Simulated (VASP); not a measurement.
# Sc (Pm-3m) in VASP: single point with PBEsol

Aim: the single point of Sc with PBEsol.

Everything below comes from runs of VASP 6.6.1. Logs are shortened: lines on timing, memory, paths and dates and some standing lists are left out, and cuts for length are marked.

## Step 1: The cell of the first run

It takes space group Pm-3m (No. 221, cubic). The conventional cell has a = 3.256 Å, b = 3.256 Å, c = 3.256 Å, α = 90.00°, β = 90.00°, γ = 90.00°. Sc (site symmetry m-3m) has 6 Sc at 3.26 Å within 4.3 Å.

This isn't the form of Sc at room conditions, which is hcp.

## Step 2: Single point, PBEsol

INCAR reads:

```
PREC = Accurate
ENCUT = 500
EDIFF = 1E-6
ISMEAR = -1
SIGMA = 0.05
LREAL = False
LASPH = True
NELM = 120
ALGO = Normal
ISIF = 2
LWAVE = False
LCHARG = True
GGA = PS
LELF = True
LVHAR = True
NBANDS = 12
GGA_COMPAT = False
```

KPOINTS reads:

```
regular mesh
0
Gamma
  7 7 7
```

POSCAR reads:

```
Sc
1.0
    3.2560000000      0.0000000000      0.0000000000
    0.0000000000      3.2560000000      0.0000000000
    0.0000000000      0.0000000000      3.2560000000
Sc
1
Direct
    0.5000000000      0.5000000000      0.5000000000
```

Potentials or basis: VASP PAW PBE potentials, release 64 (Sc_sv).

Run with:

```bash
cat potpaw_PBE.64/Sc_sv/POTCAR > POTCAR
mpirun -np 1 vasp_std > vasp.out
```

OUTCAR:

```text
PREC = Accurate
   ENCUT = 500
   EDIFF = 1E-6
   ISMEAR = -1
   LREAL = False
   LASPH = True
   NELM = 120
   ISIF = 2
   GGA = PS

 ion  position               nearest neighbor table
   1  0.500  0.500  0.500-

  LATTYP: Found a simple cubic cell.
 ALAT       =     3.2560000000

  Lattice vectors:

 A1 = (   3.2560000000,   0.0000000000,   0.0000000000)
 A2 = (   0.0000000000,   3.2560000000,   0.0000000000)
 A3 = (   0.0000000000,   0.0000000000,   3.2560000000)

Analysis of symmetry for initial positions (statically):
=====================================================================
 Subroutine PRICEL returns:
 Original cell was already a primitive cell.

 Routine SETGRP: Setting up the symmetry group for a
 simple cubic supercell.

 Subroutine GETGRP returns: Found 48 space group operations
 (whereof 48 operations were pure point group operations)
 out of a pool of 48 trial point group operations.

The static configuration has the point symmetry O_h .

Analysis of symmetry for dynamics (positions and initial velocities):
=====================================================================
 Subroutine PRICEL returns:
 Original cell was already a primitive cell.

 Routine SETGRP: Setting up the symmetry group for a
 simple cubic supercell.

 Subroutine GETGRP returns: Found 48 space group operations
 (whereof 48 operations were pure point group operations)
 out of a pool of 48 trial point group operations.

The dynamic configuration has the point symmetry O_h .

 Subroutine INISYM returns: Found 48 space group operations
 (whereof 48 operations are pure point group operations),
 and found     1 'primitive' translations

----------------------------------------------------------------------------------------

                                     Primitive cell

  volume of cell :      34.5186

  direct lattice vectors                    reciprocal lattice vectors
     3.256000000  0.000000000  0.000000000     0.307125307  0.000000000  0.000000000
     0.000000000  3.256000000  0.000000000     0.000000000  0.307125307  0.000000000
     0.000000000  0.000000000  3.256000000     0.000000000  0.000000000  0.307125307

  length of vectors
[... 76 lines left out ...]
   LREAL  =      F    real-space projection
   EDIFFG = 0.1E-04   stopping-criterion for IOM
   NSW    =      0    number of steps for IOM
   IBRION =     -1    ionic relax: 0-MD 1-quasi-New 2-CG
   NFREE  =      0    steps in history (QN), initial steepest desc. (CG)
   ISIF   =      2    stress and relaxation
   ISYM   =      2    0-nonsym 1-usesym 2-fastsym
   POTIM  = 0.5000    time-step for ionic-motion
   TEBEG  =    0.0;   TEEND  =   0.0 temperature during run
   PSTRESS=    0.0 pullay stress
   NELECT =      11.0000    total number of electrons
   NUPDOWN=      -1.0000    fix difference up-down
   EMIN   =  10.00;   EMAX   =-10.00  energy-range for DOS
   EFERMI =   0.00;   METHOD = LEGACY
   ISMEAR =    -1;   SIGMA  =   0.05  broadening in eV -4-tet -1-fermi 0-gaus
   EFERMI_NEDOS =   21; number of points for ismear=-14 and -15
   IALGO  =     38    algorithm
   IMIX   =      4    mixing-type and parameters
     AMIX     =   0.40;   BMIX     =  1.00
     AMIX_MAG =   1.60;   BMIX_MAG =  1.00
  volume/ion in A,a.u.               =      34.52       232.94
  Fermi-wavevector in a.u.,A,eV,Ry     =   1.118205  2.113101 17.012478  1.250382
  Thomas-Fermi vector in A             =   2.254834
   LORBIT       =      0    0 simple, 1 ext, 2 COOP (PROOUT), +10 PAW based schemes
   GGA     = PS    functional components
   LHFCALC =     F    Hartree Fock is set to
   AEXX    =    0.0000 exact exchange contribution
   IVDW    =     0    specifies the selected vdW correction
   LEPSILON=     F    determine dielectric tensor
   LRPA    =     F    only Hartree local field effects (RPA)
 non-spin polarized calculation
  energy-cutoff  :      500.00
  volume of cell :       34.52
 maximum number of plane-waves:       895
 NGX is ok and might be reduce to    24

 number of electron      10.9999998 magnetization

 Free energy of the ion-electron system (eV)
  ---------------------------------------------------
  ext. energy  EPLUGINS =         0.00000000
  ---------------------------------------------------
  free energy    TOTEN  =        -5.56221155 eV

  energy without entropy =       -5.53074450  energy(sigma->0) =       -5.54647803

 E-fermi :   1.8643     XC(G=0):  -8.6536

 val. band max:        1.8574001445   @ k =   0.4286   0.4286   0.4286
 cond. band min:       1.8742880427   @ k =   0.1429   0.1429   0.0000
 fundamental gap:      0.0168878982
 Fermi energy:         1.8643026280

 k-point     1 :       0.0000    0.0000    0.0000
  band No.  band energies     occupation
      1     -48.1643      2.00000
      2     -26.7480      2.00000
      3     -26.7480      2.00000
      4     -26.7480      2.00000
      5      -2.5180      2.00000
      6       1.5975      1.99041
      7       1.5975      1.99041
      8       4.5954      0.00000
      9       4.5954      0.00000
     10       4.5954      0.00000
     11      11.8120      0.00000
     12      11.8120      0.00000
[... 271 lines left out ...]
 k-point    20 :       0.4286    0.4286    0.4286
  band No.  band energies     occupation
      1     -48.1078      2.00000
      2     -26.9023      2.00000
      3     -26.9012      2.00000
      4     -26.9012      2.00000
      5       1.6332      1.98052
      6       1.8574      1.06892
      7       1.8574      1.06892
      8       4.8508      0.00000
      9       4.8508      0.00000
     10       6.7932      0.00000
     11       8.3175      0.00000
     12       8.3175      0.00000

------------------------ aborting loop because EDIFF is reached ----------------------------------------

  FORCE on cell =-STRESS in cart. coord.  units (eV):
  Direction    XX          YY          ZZ          XY          YZ          ZX
  --------------------------------------------------------------------------------------
  -------------------------------------------------------------------------------------
  Total       -1.6137821     -1.6137821     -1.6137821      0.0000000     -0.0000000      0.0000000
  in kB      -74.9035327    -74.9035327    -74.9035327      0.0000000     -0.0000000      0.0000000
  external PRESSURE =     -74.9035327 kB  Pullay stress =       0.0000000 kB

 VOLUME and BASIS-vectors are now :
 -----------------------------------------------------------------------------
  energy-cutoff  :      500.00
  volume of cell :       34.52
      direct lattice vectors                 reciprocal lattice vectors
     3.256000000  0.000000000  0.000000000     0.307125307  0.000000000  0.000000000
     0.000000000  3.256000000  0.000000000     0.000000000  0.307125307  0.000000000
     0.000000000  0.000000000  3.256000000     0.000000000  0.000000000  0.307125307

 POSITION                                       TOTAL-FORCE (eV/Angst)
 -----------------------------------------------------------------------------------
      1.62800      1.62800      1.62800         0.000000      0.000000      0.000000
 -----------------------------------------------------------------------------------
    total drift:                                0.000000     -0.000000     -0.000000

  FREE ENERGIE OF THE ION-ELECTRON SYSTEM (eV)
  ---------------------------------------------------
  free  energy   TOTEN  =        -5.5622115546 eV

  energy  without entropy=       -5.5307445021  energy(sigma->0) =       -5.54647803
```

OSZICAR:

```text
N       E                     dE             d eps       ncg     rms          rms(c)
DAV:   1     0.119527096905E+03    0.11953E+03   -0.56124E+03   488   0.819E+02
DAV:   2    -0.400930152416E+01   -0.12354E+03   -0.12142E+03   488   0.312E+02
DAV:   3    -0.650104436462E+01   -0.24917E+01   -0.24380E+01   672   0.624E+01
DAV:   4    -0.654241157700E+01   -0.41367E-01   -0.41229E-01   600   0.652E+00
DAV:   5    -0.654292727133E+01   -0.51569E-03   -0.51568E-03   640   0.705E-01    0.469E+00
DAV:   6    -0.563454047695E+01    0.90839E+00   -0.16338E+00   724   0.157E+01    0.114E+00
DAV:   7    -0.556943447525E+01    0.65106E-01   -0.22460E-01   744   0.429E+00    0.661E-01
DAV:   8    -0.556469041103E+01    0.47441E-02   -0.34625E-02   668   0.271E+00    0.264E-01
DAV:   9    -0.556230024357E+01    0.23902E-02   -0.10149E-02   728   0.122E+00    0.677E-02
DAV:  10    -0.556221252887E+01    0.87715E-04   -0.46026E-04   724   0.258E-01    0.712E-03
DAV:  11    -0.556221138348E+01    0.11454E-05   -0.63965E-06   748   0.297E-02    0.149E-03
DAV:  12    -0.556221155457E+01   -0.17110E-06   -0.49743E-08   288   0.208E-03
   1 F= -.55622116E+01 E0= -.55464780E+01  d E =-.314671E-01
```

Wall time 3.6 s (1 thread of Intel Xeon 8481C, shared host); peak memory 0.13 GiB.

What came out:

| Item | Value |
| --- | --- |
| Free energy | -5.5622 eV |
| Pressure | -7.5 GPa |
| Band gap on the k mesh | zero (an odd number of electrons rules out a gap without spin polarisation) |

Caveat: the cell stands under tension; the PAW data sets were made with another functional, which shifts forces and pressure a little.
